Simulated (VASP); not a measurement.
# CaHf2 (I4/mmm) in VASP: single point with PBE

Aim: the single point of CaHf2 with PBE.

All numbers are computed with VASP 6.6.1; they aren't measurements. Logs are shortened: lines on timing, memory, paths and dates and some standing lists are left out, and cuts for length are marked.

### Step 1. The cell of the first run

It takes space group I4/mmm (No. 139, tetragonal). The conventional cell has a = 3.200 Å, b = 3.200 Å, c = 15.850 Å, α = 90.00°, β = 90.00°, γ = 90.00°. Ca (site symmetry 4/mmm) has 4 Ca at 3.20 Å and 8 Hf at 3.72 Å within 4.2 Å. Hf (site symmetry 4mm) has 8 Hf at 3.02 to 3.20 Å and 4 Ca at 3.72 Å within 4.0 Å.

### Step 2. Single point, PBE

File INCAR:

```
SYSTEM = CaHf2
ALGO     = Normal         ! electronic algorithm
EDIFF    = 1E-6           ! SCF threshold, eV
ENCUT    = 500            ! plane-wave cutoff, eV
GGA      = PE             ! functional
GGA_COMPAT= .False.      
ISIF     = 2              ! what is computed and relaxed
ISMEAR   = 0              ! smearing method
LASPH    = .True.         ! aspherical terms in the spheres
LCHARG   = .False.        ! write CHGCAR
LREAL    = .False.        ! projectors in reciprocal space
LWAVE    = .False.        ! write WAVECAR
NBANDS   = 22             ! bands
NELM     = 120            ! most SCF steps
PREC     = Accurate       ! precision mode
SIGMA    = 0.1            ! smearing width, eV
```

File KPOINTS:

```
k-points
0
Gamma
  6 6 6
  0 0 0
```

File POSCAR:

```
CaHf2
1.0
   -1.5998253748      1.5998253748      7.9249101103
    1.5998253748     -1.5998253748      7.9249101103
    1.5998253748      1.5998253748     -7.9249101103
Ca Hf
1 2
Direct
    0.0000000000      0.0000000000      0.0000000000
    0.6866720395      0.6866720395      0.0000000000
    0.3133279605      0.3133279605      0.0000000000
```

Potentials or basis: VASP PAW PBE potentials, release 64 (Ca_sv, Hf_pv).

Launch:

```console
cat potpaw_PBE.64/Ca_sv/POTCAR potpaw_PBE.64/Hf_pv/POTCAR > POTCAR
mpirun -np 1 vasp_std > vasp.out
```

OUTCAR:

```text
SYSTEM = CaHf2
   EDIFF = 1E-6
   ENCUT = 500
   GGA = PE
   ISIF = 2
   ISMEAR = 0
   LASPH = .True.
   LREAL = .False.
   NELM = 120
   PREC = Accurate

 ion  position               nearest neighbor table
   1  0.000  0.000  0.000-
   2  0.687  0.687  0.000-   3 3.02   3 3.02   3 3.02   3 3.02
   3  0.313  0.313  0.000-   2 3.02   2 3.02   2 3.02   2 3.02

  LATTYP: Found a body centered tetragonal cell.
 ALAT       =     3.1996507496
 C/A-ratio  =     4.9536094596

  Lattice vectors:

 A1 = (  -1.5998253748,   1.5998253748,   7.9249101103)
 A2 = (   1.5998253748,  -1.5998253748,   7.9249101103)
 A3 = (   1.5998253748,   1.5998253748,  -7.9249101103)

Analysis of symmetry for initial positions (statically):
=====================================================================
 Subroutine PRICEL returns:
 Original cell was already a primitive cell.

 Routine SETGRP: Setting up the symmetry group for a
 body centered tetragonal supercell.

 Subroutine GETGRP returns: Found 16 space group operations
 (whereof 16 operations were pure point group operations)
 out of a pool of 16 trial point group operations.

The static configuration has the point symmetry D_4h.

Analysis of symmetry for dynamics (positions and initial velocities):
=====================================================================
 Subroutine PRICEL returns:
 Original cell was already a primitive cell.

 Routine SETGRP: Setting up the symmetry group for a
 body centered tetragonal supercell.

 Subroutine GETGRP returns: Found 16 space group operations
 (whereof 16 operations were pure point group operations)
 out of a pool of 16 trial point group operations.

The dynamic configuration has the point symmetry D_4h.

 Subroutine INISYM returns: Found 16 space group operations
 (whereof 16 operations are pure point group operations),
 and found     1 'primitive' translations

----------------------------------------------------------------------------------------

                                     Primitive cell

  volume of cell :      81.1334

  direct lattice vectors                    reciprocal lattice vectors
    -1.599825375  1.599825375  7.924910110     0.000000000  0.312534110  0.063092198
     1.599825375 -1.599825375  7.924910110     0.312534110  0.000000000  0.063092198
     1.599825375  1.599825375 -7.924910110     0.312534110  0.312534110  0.000000000

  length of vectors
     8.241546136  8.241546136  8.241546136     0.318838824  0.318838824  0.441989977

  position of ions in fractional coordinates (direct lattice)
     0.000000000  0.000000000  0.000000000
     0.686672040  0.686672040  0.000000000
     0.313327960  0.313327960  0.000000000

  ion indices of the primitive-cell ions
   primitive index   ion index
                 1           1
                 2           2
                 3           3

----------------------------------------------------------------------------------------

 KPOINTS: k-points

Automatic generation of k-mesh.
 Grid dimensions read from file:
 generate k-points for:    6    6    6

 Generating k-lattice:

  Cartesian coordinates                     Fractional coordinates (reciprocal lattice)
     0.000000000  0.052089018  0.010515366     0.166666667 -0.000000000  0.000000000
     0.052089018  0.000000000  0.010515366    -0.000000000  0.166666667  0.000000000
     0.052089018  0.052089018  0.000000000     0.000000000  0.000000000  0.166666667

  Length of vectors
     0.053139804  0.053139804  0.073664996

  Shift w.r.t. Gamma in fractional coordinates (k-lattice)
     0.000000000  0.000000000  0.000000000

 Subroutine IBZKPT returns following result:
 ===========================================

 Found     30 irreducible k-points:

 Following reciprocal coordinates:
            Coordinates               Weight
  0.000000  0.000000  0.000000      1.000000
  0.166667  0.000000 -0.000000      8.000000
  0.333333 -0.000000  0.000000      8.000000
  0.500000  0.000000  0.000000      4.000000
  0.166667  0.166667 -0.000000      8.000000
  0.333333  0.166667  0.000000     16.000000
[... 16 lines left out ...]
 -0.333333 -0.333333  0.166667      8.000000
 -0.166667 -0.333333  0.166667      8.000000
 [... further k-points ...]
   k-points           NKPTS =     30   k-points in BZ     NKDIM =     30   number of bands    NBANDS=     22
   number of dos      NEDOS =    301   number of ions     NIONS =      3
   total plane-waves  NPLWV = 216000
   dimension x,y,z NGX =    60 NGY =   60 NGZ =   60
   dimension x,y,z NGXF=   120 NGYF=  120 NGZF=  120
   ions per type =               1   2
   NGX,Y,Z   is equivalent  to a cutoff of  12.10, 12.10, 12.10 a.u.
   NGXF,Y,Z  is equivalent  to a cutoff of  24.21, 24.21, 24.21 a.u.
 SYSTEM =  CaHf2
   PREC   = accura    normal or accurate (medium, high low for compatibility)
   ISTART =      0    job   : 0-new  1-cont  2-samecut
   ICHARG =      2    charge: 1-file 2-atom 10-const
   ISPIN  =      1    spin polarized calculation?
   LNONCOLLINEAR =      F non collinear calculations
   LSORBIT =      F    spin-orbit coupling
   LASPH  =      T    aspherical Exc in radial PAW
   ENCUT  =  500.0 eV  36.75 Ry    6.06 a.u.  15.03 15.03 15.03*2*pi/ulx,y,z
   NELM   =    120;   NELMIN=  2; NELMDL= -5     # of ELM steps
   EDIFF  = 0.1E-05   stopping-criterion for ELM
   LREAL  =      F    real-space projection
   EDIFFG = 0.1E-04   stopping-criterion for IOM
   NSW    =      0    number of steps for IOM
   IBRION =     -1    ionic relax: 0-MD 1-quasi-New 2-CG
   NFREE  =      0    steps in history (QN), initial steepest desc. (CG)
   ISIF   =      2    stress and relaxation
   ISYM   =      2    0-nonsym 1-usesym 2-fastsym
   POTIM  = 0.5000    time-step for ionic-motion
   TEBEG  =    0.0;   TEEND  =   0.0 temperature during run
   PSTRESS=    0.0 pullay stress
   NELECT =      30.0000    total number of electrons
   NUPDOWN=      -1.0000    fix difference up-down
   EMIN   =  10.00;   EMAX   =-10.00  energy-range for DOS
   EFERMI =   0.00;   METHOD = LEGACY
   ISMEAR =     0;   SIGMA  =   0.10  broadening in eV -4-tet -1-fermi 0-gaus
   EFERMI_NEDOS =   21; number of points for ismear=-14 and -15
   IALGO  =     38    algorithm
   IMIX   =      4    mixing-type and parameters
     AMIX     =   0.40;   BMIX     =  1.00
     AMIX_MAG =   1.60;   BMIX_MAG =  1.00
  volume/ion in A,a.u.               =      27.04       182.50
  Fermi-wavevector in a.u.,A,eV,Ry     =   1.175029  2.220484 18.785485  1.380694
  Thomas-Fermi vector in A             =   2.311417
   LORBIT       =      0    0 simple, 1 ext, 2 COOP (PROOUT), +10 PAW based schemes
   GGA     = PE    functional components
   LHFCALC =     F    Hartree Fock is set to
   AEXX    =    0.0000 exact exchange contribution
   IVDW    =     0    specifies the selected vdW correction
   LEPSILON=     F    determine dielectric tensor
   LRPA    =     F    only Hartree local field effects (RPA)
 non-spin polarized calculation
 Gauss-broadening in eV      SIGMA  =   0.10
  energy-cutoff  :      500.00
  volume of cell :       81.13
 maximum number of plane-waves:      2080
   NGX = 31   NGY = 31   NGZ = 31

 number of electron      29.9999999 magnetization

 Free energy of the ion-electron system (eV)
  ---------------------------------------------------
  ext. energy  EPLUGINS =         0.00000000
  ---------------------------------------------------
  free energy    TOTEN  =       -21.15726402 eV

  energy without entropy =      -21.13997026  energy(sigma->0) =      -21.14861714

 E-fermi :   3.7574     XC(G=0):  -9.9617

 val. band max:        3.7371372575   @ k =  -0.3333   0.3333   0.1667
 cond. band min:       3.7851092869   @ k =   0.5000   0.1667   0.0000
 fundamental gap:      0.0479720293
 Fermi energy:         3.7574363048

 k-point     1 :       0.0000    0.0000    0.0000
  band No.  band energies     occupation
      1     -37.5338      2.00000
      2     -27.1885      2.00000
      3     -26.9143      2.00000
      4     -26.9143      2.00000
      5     -26.7125      2.00000
      6     -26.6627      2.00000
[... 14 lines left out ...]
     21       7.4268      0.00000
     22       7.6690      0.00000

 k-point     2 :       0.1667    0.0000   -0.0000
  band No.  band energies     occupation
      1     -37.5198      2.00000
      2     -27.1852      2.00000
      3     -27.0430      2.00000
      4     -26.8894      2.00000
      5     -26.7402      2.00000
      6     -26.6845      2.00000
[... 14 lines left out ...]
     21       6.6405      0.00000
     22       7.1297      0.00000

 k-point     3 :       0.3333   -0.0000    0.0000
  band No.  band energies     occupation
      1     -37.4917      2.00000
      2     -27.2416      2.00000
      3     -27.2396      2.00000
      4     -26.8271      2.00000
      5     -26.8139      2.00000
      6     -26.7007      2.00000
[... 14 lines left out ...]
     21       5.5848      0.00000
     22       7.7081      0.00000

 k-point     4 :       0.5000    0.0000    0.0000
  band No.  band energies     occupation
      1     -37.4776      2.00000
      2     -27.3164      2.00000
      3     -27.3162      2.00000
      4     -26.7628      2.00000
      5     -26.7626      2.00000
      6     -26.7556      2.00000
[... 14 lines left out ...]
     21       5.4456      0.00000
     22       7.4280      0.00000

 k-point     5 :       0.1667    0.1667   -0.0000
  band No.  band energies     occupation
      1     -37.5060      2.00000
      2     -27.1785      2.00000
      3     -27.0182      2.00000
      4     -27.0108      2.00000
      5     -26.7679      2.00000
      6     -26.7310      2.00000
[... 417 lines left out ...]
 k-point    22 :      -0.1667    0.5000    0.1667
  band No.  band energies     occupation
      1     -37.4917      2.00000
      2     -27.2415      2.00000
      3     -27.2395      2.00000
      4     -26.8271      2.00000
      5     -26.8140      2.00000
      6     -26.7007      2.00000
[... 14 lines left out ...]
     21       5.5650      0.00000
     22       7.7336      0.00000

 k-point    23 :      -0.3333   -0.3333    0.1667
  band No.  band energies     occupation
      1     -37.5060      2.00000
      2     -27.1785      2.00000
      3     -27.0182      2.00000
      4     -27.0107      2.00000
      5     -26.7680      2.00000
      6     -26.7309      2.00000
[... 14 lines left out ...]
     21       6.3613      0.00000
     22       6.7148      0.00000

 k-point    24 :      -0.1667   -0.3333    0.1667
  band No.  band energies     occupation
      1     -37.5198      2.00000
      2     -27.1853      2.00000
      3     -27.0430      2.00000
      4     -26.8894      2.00000
      5     -26.7403      2.00000
      6     -26.6844      2.00000
[... 14 lines left out ...]
     21       6.5916      0.00000
     22       6.8760      0.00000

 [... further k-points ...]

------------------------ aborting loop because EDIFF is reached ----------------------------------------

  FORCE on cell =-STRESS in cart. coord.  units (eV):
  Direction    XX          YY          ZZ          XY          YZ          ZX
  --------------------------------------------------------------------------------------
  -------------------------------------------------------------------------------------
  Total       -0.1150262     -0.1150262     -0.0758771      0.0000000     -0.0000000      0.0000000
  in kB       -2.2714738     -2.2714738     -1.4983796      0.0000000     -0.0000000      0.0000000
  external PRESSURE =      -2.0137757 kB  Pullay stress =       0.0000000 kB

 VOLUME and BASIS-vectors are now :
 -----------------------------------------------------------------------------
  energy-cutoff  :      500.00
  volume of cell :       81.13
      direct lattice vectors                 reciprocal lattice vectors
    -1.599825375  1.599825375  7.924910110     0.000000000  0.312534110  0.063092198
     1.599825375 -1.599825375  7.924910110     0.312534110  0.000000000  0.063092198
     1.599825375  1.599825375 -7.924910110     0.312534110  0.312534110  0.000000000

 POSITION                                       TOTAL-FORCE (eV/Angst)
 -----------------------------------------------------------------------------------
      0.00000      0.00000      0.00000        -0.000000     -0.000000     -0.000000
      0.00000      0.00000     10.88363        -0.000000     -0.000000      0.061359
      0.00000      0.00000      4.96619         0.000000      0.000000     -0.061359
 -----------------------------------------------------------------------------------
    total drift:                               -0.000000      0.000000     -0.000000

  FREE ENERGIE OF THE ION-ELECTRON SYSTEM (eV)
  ---------------------------------------------------
  free  energy   TOTEN  =       -21.1572640232 eV

  energy  without entropy=      -21.1399702581  energy(sigma->0) =      -21.14861714
```

It took 2.4 min on 1 thread of Intel Xeon 8481C, shared host; peak memory 0.49 GiB.

What came out:

```
Free energy            : -21.1573 eV
Pressure               : -0.2 GPa
Largest force          : 0.061 eV/Å
Band gap on the k mesh : zero (bands 15 and 16 overlap by 0.50 eV)
```

Forces on the atoms (eV/Å):
```
Ca   0.000  0.000  0.000
Hf   0.000  0.000  0.061
Hf   0.000  0.000 -0.061
```

Caveat: spin-orbit coupling is left out, which moves the levels of the heavy elements.

The gap in the log of VASP goes by the Fermi energy; the results here count the filled bands.